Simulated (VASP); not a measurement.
# Si25Ge7C32 (P1) in VASP: single point with PBEsol

Aim: the single point of Si25Ge7C32 with PBEsol.

All numbers are computed with VASP 6.6.1; they aren't measurements. Logs are shortened: lines on timing, memory, paths and dates and some standing lists are left out, and cuts for length are marked.

**1. The cell of the first run**

The typed cell holds 64 atoms: a = 8.801 Å, b = 8.801 Å, c = 8.801 Å, α = 90.00°, β = 90.00°, γ = 90.00°.

**2. Single point, PBEsol**

File INCAR:

```
SYSTEM = Si25Ge7C32
  PREC = Accurate
  ENCUT = 700
  EDIFF = 1E-6
  ISMEAR = -1
  SIGMA = 0.05
  LREAL = Auto
  LASPH = .True.
  NELM = 120
  ALGO = Normal
  ISIF = 2
  LWAVE = .False.
  LCHARG = .False.
  GGA = PS
  ISYM = -1
  NBANDS = 201
  GGA_COMPAT = .False.
```

File KPOINTS:

```
explicit points
1
Reciprocal
  0.25000000   0.25000000   0.25000000 1
```

File POSCAR:

```
Si25Ge7C32
1.0
    8.8010790000      0.0000000000      0.0000000000
    0.0000000000      8.8010790000      0.0000000000
    0.0000000000      0.0000000000      8.8010790000
Si C Ge
25 32 7
Direct
    0.9982740000      0.0101690000      0.9835770000
    0.9974390000      0.9756500000      0.4749990000
    0.0090770000      0.5139320000      0.9958830000
    0.9993660000      0.4989250000      0.4965620000
    0.4844530000      0.9786710000      0.0027590000
    0.4996400000      0.9928620000      0.4974990000
    0.4878240000      0.4830560000      0.9951490000
    0.5094890000      0.5008400000      0.5003250000
    0.2545220000      0.2596880000      0.9900730000
    0.2487010000      0.2731610000      0.5035060000
    0.2433570000      0.7375750000      0.5044350000
    0.7574170000      0.2188710000      0.4969360000
    0.7622000000      0.7493850000      0.9995040000
    0.2483700000      0.9834850000      0.2575640000
    0.2292320000      0.9904100000      0.7559910000
    0.2727300000      0.5026900000      0.2417520000
    0.2578590000      0.5161720000      0.7346680000
    0.7660500000      0.9945540000      0.2423670000
    0.7508320000      0.4929230000      0.7608840000
    0.9880790000      0.2549220000      0.2696970000
    0.0063640000      0.2577170000      0.7548900000
    0.0027740000      0.7446370000      0.2475110000
    0.5043420000      0.2488590000      0.7421420000
    0.4959960000      0.7628280000      0.2419180000
    0.4883790000      0.7581080000      0.7515790000
    0.1308080000      0.1156940000      0.1096190000
    0.1156060000      0.1224440000      0.6254740000
    0.1259100000      0.6299060000      0.1164330000
    0.1302090000      0.6284980000      0.6361290000
    0.6294580000      0.1253440000      0.1120270000
    0.6355760000      0.1408520000      0.6184050000
    0.6267290000      0.6239110000      0.1078080000
    0.5952100000      0.6319000000      0.6211920000
    0.3734900000      0.3840690000      0.1140380000
    0.3832740000      0.3796390000      0.6357760000
    0.3680320000      0.8757840000      0.1348030000
    0.3722910000      0.8790050000      0.6176000000
    0.8973480000      0.3775730000      0.1299210000
    0.8746960000      0.3976200000      0.6261700000
    0.8792730000      0.8710390000      0.1194200000
    0.8576600000      0.8623570000      0.6233870000
    0.3834900000      0.1059780000      0.3616350000
    0.3671200000      0.1332200000      0.8672150000
    0.3711040000      0.6159340000      0.3798580000
    0.3806030000      0.6450850000      0.8786930000
    0.8763270000      0.1290090000      0.3691150000
    0.8651210000      0.1229460000      0.8670360000
    0.8761410000      0.6177230000      0.3825450000
    0.8688220000      0.6075420000      0.8831740000
    0.1190320000      0.3690520000      0.3767940000
    0.1589810000      0.3858370000      0.8846590000
    0.1483240000      0.8833970000      0.3744440000
    0.1314760000      0.8799380000      0.8951670000
    0.6209490000      0.3896090000      0.3689910000
    0.6350150000      0.3713510000      0.8787200000
    0.6232040000      0.8727560000      0.3504870000
    0.6364480000      0.8605580000      0.8957420000
    0.2337270000      0.7447830000      0.9960050000
    0.7331760000      0.2293930000      0.0193670000
    0.7388590000      0.7504640000      0.4822660000
    0.7579270000      0.0106210000      0.7485490000
    0.7600690000      0.5058050000      0.2550580000
    0.0001670000      0.7566690000      0.7359070000
    0.5128600000      0.2394550000      0.2368760000
```

Potentials or basis: VASP PAW PBE potentials, release 64 (Si, C, Ge_d).

Started as:

```bash
$ cat potpaw_PBE.64/Si/POTCAR potpaw_PBE.64/C/POTCAR potpaw_PBE.64/Ge_d/POTCAR > POTCAR
$ mpirun -np 1 vasp_std > vasp.out
```

OUTCAR:

```text
SYSTEM = Si25Ge7C32
   PREC = Accurate
   ENCUT = 700
   EDIFF = 1E-6
   ISMEAR = -1
   LREAL = Auto
   LASPH = .True.
   NELM = 120
   ISIF = 2
   GGA = PS
   ISYM = -1

 ion  position               nearest neighbor table
   1  0.998  0.010  0.984-  53 1.81  47 1.85  26 1.86  40 2.01  15 2.86  61 2.96  21 2.97  18 3.06
                            13 3.10   9 3.15
   2  0.997  0.976  0.475-  52 1.79  46 1.96  41 2.05  27 2.12  22 2.85  18 2.89  14 2.92  63 3.00
                            12 3.01  60 3.02  11 3.02  20 3.05
   3  0.009  0.514  0.996-  49 1.79  28 1.80  38 1.95  51 1.99  58 2.83  13 3.00  22 3.01  19 3.08
                            21 3.10   9 3.11
   4  0.999  0.499  0.497-  48 1.81  39 1.82  50 1.88  29 2.03  20 2.93  10 2.96  62 2.99  11 3.00
                            22 3.08  17 3.10  21 3.11
   5  0.484  0.979  0.003-  36 1.79  57 1.94  30 2.05  43 2.08  24 2.84  25 2.94  58 3.02  14 3.06
                            15 3.13
   6  0.500  0.993  0.497-  37 1.84  42 1.86  56 1.99  31 2.06  60 3.00  12 3.02  24 3.03  25 3.05
                            14 3.06  23 3.12
   7  0.488  0.483  0.995-  34 1.69  55 1.92  45 1.99  32 2.00   9 2.84  16 2.89  64 3.03  23 3.04
                            17 3.07  19 3.10
   8  0.509  0.501  0.500-  33 1.74  54 1.80  44 1.91  35 1.95  60 2.99  17 3.03  10 3.05  23 3.07
                            16 3.09  19 3.13  11 3.14
   9  0.255  0.260  0.990-  51 1.67  43 1.84  34 1.87  26 1.97   7 2.84  21 3.01  16 3.08  23 3.10
                             3 3.11  15 3.15   1 3.15
  10  0.249  0.273  0.504-  50 1.81  35 1.91  27 2.07  42 2.27  17 2.95   4 2.96   8 3.05  16 3.07
                            21 3.08  23 3.09  20 3.09
  11  0.243  0.738  0.504-  29 1.80  44 1.90  52 1.91  37 1.96  17 2.81  63 2.96   4 3.00   2 3.02
                            14 3.07  25 3.07  22 3.10  16 3.11   8 3.14  15 3.14
  12  0.757  0.219  0.497-  31 1.66  46 1.73  39 2.20  54 2.23  20 2.87  61 2.87  18 2.99   2 3.01
                             6 3.02  23 3.11
  13  0.762  0.749  1.000-  57 1.74  40 1.82  49 1.87  32 1.88   3 3.00  18 3.04  22 3.04  19 3.08
                             1 3.10
  14  0.248  0.983  0.258-  52 1.62  36 1.78  42 1.85  26 2.03  24 2.92   2 2.92  22 3.02   5 3.06
                             6 3.06  11 3.07
  15  0.229  0.990  0.756-  53 1.78  27 1.92  43 2.00  37 2.01   1 2.86  63 2.89  58 3.02  21 3.06
                            25 3.06   5 3.13  11 3.14   9 3.15
  16  0.273  0.503  0.242-  34 1.77  44 1.79  28 2.03  50 2.15   7 2.89  24 3.02  10 3.07   9 3.08
                             8 3.09  11 3.11
  17  0.258  0.516  0.735-  29 1.73  35 1.85  51 1.95  45 2.02  11 2.81  25 2.94  10 2.95   8 3.03
                             7 3.07   4 3.10
  18  0.766  0.995  0.242-  40 1.83  46 1.89  56 1.91  30 2.02  59 2.86   2 2.89  12 2.99  20 3.02
                            60 3.02  22 3.03  13 3.04   1 3.06  24 3.13
  19  0.751  0.493  0.761-  49 1.80  55 1.81  39 1.82  33 2.21  21 3.06  23 3.06   3 3.08  13 3.08
                             7 3.10   8 3.13
  20  0.988  0.255  0.270-  46 1.72  50 1.80  38 1.82  26 2.25  12 2.87   4 2.93  62 2.99  18 3.02
                             2 3.05  10 3.09
  21  0.006  0.258  0.755-  27 1.91  47 1.98  39 2.04  51 2.09   1 2.97   9 3.01  19 3.06  15 3.06
                            10 3.08   3 3.10   4 3.11
  22  0.003  0.745  0.248-  28 1.88  40 1.92  48 1.98  52 2.09   2 2.85  62 3.00   3 3.01  58 3.01
                            14 3.02  18 3.03  13 3.04   4 3.08  11 3.10
  23  0.504  0.249  0.742-  35 1.83  31 1.85  43 1.93  55 1.98   7 3.04  19 3.06   8 3.07  10 3.09
                             9 3.10  12 3.11   6 3.12
  24  0.496  0.763  0.242-  56 1.76  36 1.77  32 2.05  44 2.09   5 2.84  14 2.92  60 3.01  16 3.02
                             6 3.03  18 3.13
  25  0.488  0.758  0.752-  45 1.77  33 1.85  37 1.89  57 2.03   5 2.94  17 2.94   6 3.05  15 3.06
                            11 3.07
  26  0.131  0.116  0.110-   1 1.86   9 1.97  14 2.03  20 2.25
  27  0.116  0.122  0.625-  21 1.91  15 1.92  10 2.07   2 2.12
  28  0.126  0.630  0.116-  58 1.75   3 1.80  22 1.88  16 2.03
  29  0.130  0.628  0.636-  17 1.73  11 1.80  63 1.83   4 2.03
  30  0.629  0.125  0.112-  59 1.53  64 1.81  18 2.02   5 2.05
  31  0.636  0.141  0.618-  12 1.66  23 1.85  61 1.95   6 2.06
[... 28 lines left out ...]
  59  0.733  0.229  0.019-  30 1.53  55 1.96  47 2.01  38 2.18  64 2.73  18 2.86
  60  0.739  0.750  0.482-  56 1.88  48 1.90  41 1.90  33 2.05   8 2.99   6 3.00  24 3.01   2 3.02
                            18 3.02
  61  0.758  0.011  0.749-  47 1.72  41 1.92  31 1.95  57 2.14  12 2.87   1 2.96
  62  0.760  0.506  0.255-  48 1.81  54 1.88  38 1.99  32 2.03  20 2.99   4 2.99  22 3.00
  63  0.000  0.757  0.736-  29 1.83  41 1.85  53 2.12  49 2.18  15 2.89  11 2.96   2 3.00
  64  0.513  0.239  0.237-  30 1.81  42 1.97  54 2.00  34 2.07  59 2.73   7 3.03

IMPORTANT INFORMATION: All symmetrisations will be switched off!
NOSYMM: (Re-)initialisation of all symmetry stuff for point group C_1.
[... 155 lines left out ...]

 Following reciprocal coordinates:
            Coordinates               Weight
  0.250000  0.250000  0.250000      1.000000
   k-points           NKPTS =      1   k-points in BZ     NKDIM =      1   number of bands    NBANDS=    201
   number of dos      NEDOS =    301   number of ions     NIONS =     64
   total plane-waves  NPLWV = 512000
   dimension x,y,z NGX =    80 NGY =   80 NGZ =   80
   dimension x,y,z NGXF=   160 NGYF=  160 NGZF=  160
   ions per type =              25  32   7
   NGX,Y,Z   is equivalent  to a cutoff of  15.11, 15.11, 15.11 a.u.
   NGXF,Y,Z  is equivalent  to a cutoff of  30.22, 30.22, 30.22 a.u.
 SYSTEM =  Si25Ge7C32
   PREC   = accura    normal or accurate (medium, high low for compatibility)
   ISTART =      0    job   : 0-new  1-cont  2-samecut
   ICHARG =      2    charge: 1-file 2-atom 10-const
   ISPIN  =      1    spin polarized calculation?
   LNONCOLLINEAR =      F non collinear calculations
   LSORBIT =      F    spin-orbit coupling
   LASPH  =      T    aspherical Exc in radial PAW
   ENCUT  =  700.0 eV  51.45 Ry    7.17 a.u.  18.99 18.99 18.99*2*pi/ulx,y,z
   NELM   =    120;   NELMIN=  2; NELMDL= -5     # of ELM steps
   EDIFF  = 0.1E-05   stopping-criterion for ELM
   LREAL  =      T    real-space projection
   EDIFFG = 0.1E-04   stopping-criterion for IOM
   NSW    =      0    number of steps for IOM
   IBRION =     -1    ionic relax: 0-MD 1-quasi-New 2-CG
   NFREE  =      0    steps in history (QN), initial steepest desc. (CG)
   ISIF   =      2    stress and relaxation
   ISYM   =     -1    0-nonsym 1-usesym 2-fastsym
   POTIM  = 0.5000    time-step for ionic-motion
   TEBEG  =    0.0;   TEEND  =   0.0 temperature during run
   PSTRESS=    0.0 pullay stress
   NELECT =     326.0000    total number of electrons
   NUPDOWN=      -1.0000    fix difference up-down
   EMIN   =  10.00;   EMAX   =-10.00  energy-range for DOS
   EFERMI =   0.00;   METHOD = LEGACY
   ISMEAR =    -1;   SIGMA  =   0.05  broadening in eV -4-tet -1-fermi 0-gaus
   EFERMI_NEDOS =   21; number of points for ismear=-14 and -15
   IALGO  =     38    algorithm
   IMIX   =      4    mixing-type and parameters
     AMIX     =   0.40;   BMIX     =  1.00
     AMIX_MAG =   1.60;   BMIX_MAG =  1.00
  volume/ion in A,a.u.               =      10.65        71.88
  Fermi-wavevector in a.u.,A,eV,Ry     =   1.280201  2.419229 22.298782  1.638914
  Thomas-Fermi vector in A             =   2.412642
   LORBIT       =      0    0 simple, 1 ext, 2 COOP (PROOUT), +10 PAW based schemes
   GGA     = PS    functional components
   LHFCALC =     F    Hartree Fock is set to
   AEXX    =    0.0000 exact exchange contribution
   IVDW    =     0    specifies the selected vdW correction
   LEPSILON=     F    determine dielectric tensor
   LRPA    =     F    only Hartree local field effects (RPA)
 non-spin polarized calculation
  energy-cutoff  :      700.00
  volume of cell :      681.72
 maximum number of plane-waves:     28636
 NGX is ok and might be reduce to    80
   NGX = 37   NGY = 37   NGZ = 37

 number of electron     326.0000005 magnetization

 Free energy of the ion-electron system (eV)
  ---------------------------------------------------
  ext. energy  EPLUGINS =         0.00000000
  ---------------------------------------------------
  free energy    TOTEN  =      -472.67696232 eV

  energy without entropy =     -472.67695816  energy(sigma->0) =     -472.67696024

 E-fermi :   8.7871     XC(G=0): -11.6174

 val. band max:        8.1122027527   @ k =   0.2500   0.2500   0.2500
 cond. band min:       9.4599374164   @ k =   0.2500   0.2500   0.2500
 fundamental gap:      1.3477346637
 Fermi energy:         8.7870999455

 k-point     1 :       0.2500    0.2500    0.2500
  band No.  band energies     occupation
      1     -16.5598      2.00000
      2     -16.5287      2.00000
      3     -16.5100      2.00000
      4     -16.4686      2.00000
      5     -16.4462      2.00000
      6     -16.3726      2.00000
[... 167 lines left out ...]
    174      11.6968      0.00000
    175      11.7539      0.00000
 [bands above 175 left out]

------------------------ aborting loop because EDIFF is reached ----------------------------------------

  FORCE on cell =-STRESS in cart. coord.  units (eV):
  Direction    XX          YY          ZZ          XY          YZ          ZX
  --------------------------------------------------------------------------------------
  -------------------------------------------------------------------------------------
  Total       36.3117601     33.3473239     39.3755653      1.1179652    -17.0042175    -16.9128345
  in kB       85.3395061     78.3725201     92.5400280      2.6274298    -39.9631281    -39.7483608
  external PRESSURE =      85.4173514 kB  Pullay stress =       0.0000000 kB

 VOLUME and BASIS-vectors are now :
 -----------------------------------------------------------------------------
  energy-cutoff  :      700.00
  volume of cell :      681.72
      direct lattice vectors                 reciprocal lattice vectors
     8.801079000  0.000000000  0.000000000     0.113622432  0.000000000  0.000000000
     0.000000000  8.801079000  0.000000000     0.000000000  0.113622432  0.000000000
     0.000000000  0.000000000  8.801079000     0.000000000  0.000000000  0.113622432

 POSITION                                       TOTAL-FORCE (eV/Angst)
 -----------------------------------------------------------------------------------
      8.78589      0.08950      8.65654         0.107779     -0.410844      2.845183
      8.77854      8.58677      4.18050        -0.164552      3.364143      3.704820
      0.07989      4.52316      8.76484         0.114830     -4.298225      0.665307
      8.79550      4.39108      4.37028         0.657617      0.058151      1.269445
      4.26371      8.61336      0.02428         1.943504      2.736568     -1.397220
      4.39737      8.73826      4.37853         0.319649      1.378123     -0.959541
[... 56 lines left out ...]
      0.00147      6.65950      6.47678        -1.033491     -1.089903      3.824761
      4.51372      2.10746      2.08476        -2.730062      2.138872      2.796338
 -----------------------------------------------------------------------------------
    total drift:                               -0.013422      0.015591      0.011887

  FREE ENERGIE OF THE ION-ELECTRON SYSTEM (eV)
  ---------------------------------------------------
  free  energy   TOTEN  =      -472.6769623247 eV

  energy  without entropy=     -472.6769581550  energy(sigma->0) =     -472.67696024
```

Wall time 8.9 min (1 thread of AMD EPYC 7R43 (Zen 3), shared host); peak memory 0.96 GiB.

Results:

- Free energy: -472.6770 eV
- Pressure: 8.5 GPa
- Largest force: 18.583 eV/Å
- Band gap on the k mesh: 1.35 eV

Forces on the atoms (eV/Å):
```
Si    0.108  -0.411   2.845
Si   -0.165   3.364   3.705
Si    0.115  -4.298   0.665
Si    0.658   0.058   1.269
Si    1.944   2.737  -1.397
Si    0.320   1.378  -0.960
Si    4.348   4.869  -2.366
Si   -2.389  -1.073  -0.403
Si    0.735  -3.802   3.275
Si    0.950  -4.318   0.587
Si    2.531   1.741  -1.250
Si    0.134   7.831  -0.790
Si   -1.097  -2.733   0.937
Si    2.730   6.509  -5.532
Si    3.130   2.992  -2.140
Si   -3.957  -0.114   0.631
Si    1.969  -2.328   4.619
Si   -2.611   0.514  -0.863
Si   -1.494   1.336  -1.573
Si    3.845   0.257  -5.104
Si   -0.493   0.492  -0.424
Si    0.258   0.369  -0.021
Si   -0.039   0.215   1.900
Si    0.354  -4.453  -0.834
Si    2.433   0.396  -0.147
C    -0.500   1.318   2.336
C    -0.119  -0.087  -0.624
C    -1.211  -2.392   4.513
C    -1.339  -0.462  -3.981
C    -7.739 -11.808   7.952
C    -3.877  -4.221   1.597
C    -1.025   0.325   1.856
C     3.677   0.164   1.654
C    -0.530  -3.416   1.810
C    -0.556   0.618  -2.678
C    -0.207  -0.915  -1.401
C    -0.993  -0.560   1.773
C    -1.668  -0.216  -0.464
C     0.757  -3.721   0.029
C     1.492   0.697   0.548
C     1.810   2.193  -2.653
C    -0.866   2.518   1.693
C     1.743  -2.607  -0.087
C     0.748   1.733  -0.359
C    -1.074  -3.663  -0.773
C    -0.298  -4.919   0.281
C     4.534   3.233   2.935
C     2.874   3.024  -0.530
C     1.271   2.993  -1.145
C     1.587   2.448   0.090
C    -5.427   3.266  -4.092
C    -5.838  -6.279   3.549
C    -3.684   1.763  -4.731
C     1.242  -3.654   1.002
C    -2.959  -0.883  -0.340
C     1.006   2.489   2.178
C    -3.251   3.247  -3.952
Ge    5.091   0.663   1.065
Ge   11.345  10.960  -9.824
Ge   -0.906  -1.471   2.391
Ge   -3.737  -3.661  -1.207
Ge   -1.927  -1.293  -3.662
Ge   -1.033  -1.090   3.825
Ge   -2.730   2.139   2.796
```

Stress tensor (GPa, compression positive):
```
 8.53  0.26 -3.97
 0.26  7.84 -4.00
-3.97 -4.00  9.25
```

Caveat: the cell stands under pressure; the PAW data sets were made with another functional, which shifts forces and pressure a little; a shifted mesh leaves out Γ, where band edges can lie. A k mesh can miss the band edges.
